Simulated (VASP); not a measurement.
**Ge: single point with r2SCAN**

Crystal: Ge.

```
Ge
1.0
    -2.42175    2.42175    1.59120
     2.42175   -2.42175    1.59120
     2.42175    2.42175   -1.59120
Ge
2
Direct
  0.25000 0.75000 0.50000
  0.50000 0.50000 0.00000
```

This cell differs from its parent crystal: ratio of the length along z to the lengths across it x 1.2, volume and fractional coordinates fixed.

```
Program             : VASP 6.6.1
Task                : single point
Functional          : r2SCAN
Potentials or basis : VASP PAW PBE potentials, release 64 (Ge_d)
Cutoff              : 550 eV
k mesh              : 26 × 26 × 26
Occupations         : gaussian, width 0.15 eV
Spin                : no spin polarisation
```

```json
{
  "Pressure": "3.0 GPa",
  "Band gap on the k mesh": "zero (bands 14 and 15 overlap by 6.63 eV)"
}
```

Stress tensor (GPa, compression positive):
```
 5.04  0.00  0.00
 0.00  5.04  0.00
 0.00  0.00 -1.22
```

Levels at points of the mesh, in eV from the Fermi level:
```csv
k point,band 12,band 13,band 14,band 15,band 16,band 17
"(0.00, 0.00, 0.00)",-1.77,-1.67,-1.67,4.62,5.47,5.62
"(0.50, 0.00, 0.00)",-7.38,-2.35,-2.22,-1.42,2.62,4.28
"(0.50, 0.50, 0.00)",-10.65,1.13,1.13,4.01,4.01,5.37
"(0.50, 0.50, 0.50)",-8.32,-5.92,-5.92,2.70,2.70,13.06
```

Run time: 9.6 min on 4 MPI ranks on AMD EPYC 9R45 96-Core Processor (Zen 5), with other jobs on the host, peak memory 0.87 GiB a rank.

Caveat: the stress differs along the axes, from -1 to 5 GPa; the PAW data sets were made with another functional, which shifts forces and pressure a little.
